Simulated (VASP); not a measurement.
A run of VASP 6.6.1 is set up as follows.

INCAR

```
PREC     = Accurate       # precision mode
ENCUT    = 520            # plane-wave cutoff, eV
EDIFF    = 1E-6           # SCF threshold, eV
ISMEAR   = -1             # smearing method
SIGMA    = 0.05           # smearing width, eV
LREAL    = Auto         
LASPH    = True           # aspherical terms in the spheres
NELM     = 80             # most SCF steps
ALGO     = Normal         # electronic algorithm
ISIF     = 2              # what is computed and relaxed
LWAVE    = False          # write WAVECAR
LCHARG   = True           # write CHGCAR
GGA      = PE             # functional
IVDW     = 12             # dispersion correction
LELF     = True           # ELF
LVHAR    = True         
NBANDS   = 163            # bands
```

File KPOINTS:

```
regular mesh
0
Gamma
  2 2 2
```

Contents of POSCAR:

```
C
1.0
    7.1400000000      0.0000000000      0.0000000000
    0.0000000000      7.1400000000      0.0000000000
    0.0000000000      0.0000000000      7.1400000000
C
63
Direct
    0.5004194678     -0.0013686275      0.0042689076
    0.6251320728      0.1204306723      0.1286977591
    0.7410563025      0.2404338936     -0.0056172269
    0.8691184874      0.3733985994      0.1194063025
    0.7512043417     -0.0014504202      0.2516640056
    0.8769364146      0.1249049020      0.3741508403
    0.0008529412     -0.0005387955      0.0002911765
    0.1237019608      0.1246798319      0.1264796919
    0.2499336134      0.2507172269      0.0035598039
    0.3719382353      0.3754238095      0.1278740896
    0.4927935574      0.4913983193     -0.0047581232
    0.6236177871      0.6204246499      0.1205114846
    0.7491712885      0.7477599440     -0.0014679272
    0.8750581232      0.8735078431      0.1246570028
    0.2504035014      0.0007190476      0.2516194678
    0.3759211485      0.1266158263      0.3769591036
    0.5000116246      0.2498095238      0.2515387955
    0.6245689076      0.3748270308      0.3747095238
    0.7478942577      0.4983247899      0.2468957983
    0.8740673669      0.6245952381      0.3726875350
    0.5021378151      0.0046894958      0.5038921569
    0.6382471989      0.1209719888      0.6182798319
    0.7512851541      0.2508296919      0.5003798319
    0.8758446779      0.3757106443      0.6236911765
    0.7509413165      0.0002764706      0.7496703081
    0.8754326331      0.1222170868      0.8744096639
   -0.0025533613      0.4987389356     -0.0021379552
    0.1232521008      0.6247596639      0.1239596639
    0.2497215686      0.7498994398     -0.0001131653
    0.3740830532      0.8733364146      0.1268051821
   -0.0026878151      0.2500928571      0.2474200280
    0.1223154062      0.3769086835      0.3723802521
    0.2484225490      0.5015102241      0.2504847339
    0.3742528011      0.6278177871      0.3737064426
    0.4995575630      0.7488694678      0.2488247899
    0.6263089636      0.8742393557      0.3748324930
    0.0022485994      0.0015480392      0.5008872549
    0.1279983193      0.1278816527      0.6267079832
    0.2516518207      0.2526383754      0.5010886555
    0.3651634454      0.3893351541      0.6125595238
    0.4994773109      0.5008620448      0.4996717087
    0.6249389356      0.6247060224      0.6240645658
    0.7504971989      0.7501092437      0.4988809524
    0.8770474790      0.8744246499      0.6235665266
    0.2580481793      0.0079766106      0.7518289916
    0.3783759104      0.1275761905      0.8912117647
    0.5965152661      0.3385549020      0.8648044818
    0.7473420168      0.4964061625      0.7427127451
    0.8723693277      0.6223431373      0.8733596639
   -0.0000485994      0.7500183473      0.2495922969
    0.1256813725      0.8761120448      0.3755753501
    0.0000628852      0.5014037815      0.4981971989
    0.1241301120      0.6279392157      0.6233166667
    0.2514425770      0.7530683473      0.5009654062
    0.3779917367      0.8786009804      0.6273253501
    0.0005077031      0.2505280112      0.7506012605
    0.1249591036      0.3745873950      0.8747301120
    0.2503640056      0.5001560224      0.7487722689
    0.3737691877      0.6238925770      0.8738400560
    0.5008780112      0.7500623249      0.7507257703
    0.6249200280      0.8744414566      0.8752722689
    0.0009722689      0.7512703081      0.7488750700
    0.1274228291      0.8770270308      0.8758774510
```

Potentials or basis: VASP PAW PBE potentials, release 64 (C).

Run with:

```bash
$ cat potpaw_PBE.64/C/POTCAR > POTCAR
$ mpirun -np 1 vasp_std > vasp.out
```

What does it give for the pressure?

-4.7 GPa.

What does it give for the largest force?

3.964 eV/Å.

Predict the band gap on the k mesh.

zero (bands 126 and 127 overlap by 0.26 eV).

Estimate the dispersion energy per atom.

-0.189 eV.

Forces on the atoms (eV/Å):
```
C    0.013  0.121 -0.159
C   -0.020  0.093 -0.036
C    0.193  0.305  0.206
C    0.164 -0.023  0.161
C   -0.027 -0.014 -0.052
C    0.024 -0.048 -0.055
C   -0.056 -0.003 -0.031
C   -0.025 -0.037 -0.001
C    0.014 -0.012 -0.083
C   -0.012 -0.023  0.024
C    0.285 -0.283 -0.142
C   -0.021  0.047  0.063
C   -0.027 -0.017 -0.004
C   -0.013 -0.002 -0.017
C   -0.001 -0.017 -0.037
C   -0.022 -0.053 -0.059
C   -0.027 -0.010 -0.026
C   -0.002  0.002 -0.032
C    0.032  0.007  0.034
C    0.009 -0.007  0.025
C   -0.008 -0.117 -0.151
C    0.031 -0.457 -0.670
C   -0.054 -0.057 -0.088
C   -0.024 -0.073 -0.047
C   -0.157  0.089 -0.025
C   -0.035  0.090 -0.011
C    0.014 -0.014  0.021
C    0.001 -0.014 -0.004
C    0.015 -0.047 -0.031
C   -0.007  0.007 -0.025
C    0.041  0.002  0.020
C   -0.019 -0.036  0.007
C   -0.012 -0.042 -0.033
C   -0.021 -0.020 -0.032
C    0.029 -0.047 -0.073
C   -0.033 -0.097 -0.094
C   -0.024 -0.021 -0.010
C   -0.041 -0.033 -0.022
C   -0.027 -0.045 -0.060
C   -0.063 -0.047 -0.206
C   -0.011 -0.023 -0.070
C   -0.074 -0.035 -0.041
C   -0.036 -0.080  0.056
C   -0.018 -0.019 -0.011
C   -0.092 -0.075 -0.017
C   -0.576 -0.464  0.029
C    1.978  3.115  1.449
C   -0.703 -0.761  0.420
C   -0.079 -0.100  0.040
C   -0.008 -0.009 -0.005
C   -0.018 -0.024 -0.008
C   -0.087 -0.066  0.066
C   -0.015 -0.058 -0.008
C   -0.028 -0.034 -0.012
C   -0.034 -0.061 -0.038
C   -0.034 -0.017 -0.028
C    0.005 -0.014 -0.019
C    0.037 -0.071 -0.011
C    0.020 -0.016  0.003
C   -0.033 -0.032 -0.025
C   -0.035  0.035 -0.036
C   -0.131 -0.132  0.022
C   -0.116 -0.108  0.001
```

Caveat: the k points lie up to 0.44 Å⁻¹ apart.

Run time: the PBE+D3(BJ) single point behind this (63 atoms in its input) needed 22 min of wall time on one MPI rank of Intel Xeon 8481C. The host was shared with other jobs, which can slow a run.
